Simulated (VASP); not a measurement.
Write the native input for VASP 6.6.1 that does the following.

- Task: single point
- Functional: PBE
- Potentials or basis: VASP PAW PBE potentials, release 64 (Cu, Ni, Au)
- Cutoff: 600 eV
- k mesh: 3 × 3 × 1
- Occupations: methfessel-paxton, width 0.12 eV
- Spin: collinear spin, ferromagnetic start
- Starting moments: [0.01, 0.11, 0.0] μB
- Dipole correction: no
- Further INCAR settings: ALGO = Normal; EDIFF = 1e-06; NBANDS = 27

The structure of CuNiAu lies in POSCAR:

```
CuNiAu
1.0
    2.7458229106      0.0000000000      0.0000000000
   -1.3729114553      2.3779523948      0.0000000000
    0.0000000000      0.0000000000      6.3409791168
Cu Ni Au
1 1 1
Direct
    0.0000000000      0.0000000000      0.3509230000
    0.6666666667      0.3333333333      0.6512210000
    0.3333333333      0.6666666667      0.9978560000
```

These files were run (other wordings do the same):

INCAR

```
SYSTEM = CuNiAu
PREC = Accurate
ENCUT = 600
EDIFF = 1E-6
ISMEAR = 1
SIGMA = 0.12
LREAL = .False.
LASPH = .True.
NELM = 200
ALGO = Normal
ISIF = 2
LWAVE = .False.
LCHARG = .False.
ISPIN = 2
MAGMOM = 0.01 0.11 0
LORBIT = 11
LMAXMIX = 4
GGA = PE
NBANDS = 27
GGA_COMPAT = .False.
```

KPOINTS

```
Automatic mesh
0
Gamma
  3 3 1
  0 0 0
```

Potentials or basis: VASP PAW PBE potentials, release 64 (Cu, Ni, Au).

The run is started by

```console
$ cat potpaw_PBE.64/Cu/POTCAR potpaw_PBE.64/Ni/POTCAR potpaw_PBE.64/Au/POTCAR > POTCAR
$ mpirun -np 1 vasp_std > vasp.out
```

Results of the run:

```
Pressure                                              : 0.7 GPa
Largest force                                         : 0.127 eV/Å
Net moment                                            : 0.13 μB per cell
Site moments                                          : Cu +0.01; Ni +0.11; Au +0.01 μB
Valence electrons inside the program's atomic spheres : Cu 9.91; Ni 9.13; Au 9.79
```

Caveat: the k points lie up to 0.99 Å⁻¹ apart.

Wall time 61 s on 1 thread of Intel Xeon 8259CL, on a shared host, peak memory 0.2 GiB.
